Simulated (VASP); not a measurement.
Here is a VASP 6.6.1 calculation.

File INCAR:

```
SYSTEM = PmS
ALGO = Normal
EDIFF = 1E-6
ENCUT = 600
GGA = PE
GGA_COMPAT = .False.
ISIF = 2
ISMEAR = 0
ISPIN = 2
LASPH = .True.
LCHARG = .False.
LMAXMIX = 6
LORBIT = 11
LREAL = .False.
LWAVE = .False.
MAGMOM = 4.42 -0.04
NBANDS = 22
NELM = 200
PREC = Accurate
SIGMA = 0.05
```

The input KPOINTS:

```
k-points
0
Gamma
  8 8 8
  0 0 0
```

The input POSCAR:

```
PmS
1.0
    0.0000000000      2.8484763017      2.8484763017
    2.8484763017      0.0000000000      2.8484763017
    2.8484763017      2.8484763017      0.0000000000
Pm S
1 1
Direct
    0.0000000000      0.0000000000      0.0000000000
    0.5000000000      0.5000000000      0.5000000000
```

Potentials or basis: VASP PAW PBE potentials, release 64 (Pm, S).

Launch:

```console
$ cat potpaw_PBE.64/Pm/POTCAR potpaw_PBE.64/S/POTCAR > POTCAR
$ mpirun -np 1 vasp_std > vasp.out
```

Task: What does it give for the pressure?

Result: 3.0 GPa.

Task: What does it give for the site moments?

Result: Pm +4.42; S -0.07 μB.

Caveat: the magnetic or orbital state may not be the lowest; the cell stands under pressure.

Timing: the PBE single point behind this (2 atoms in its input) took 67 s (wall time) on one MPI rank of Intel Xeon (Emerald Rapids). The host was shared with other jobs.
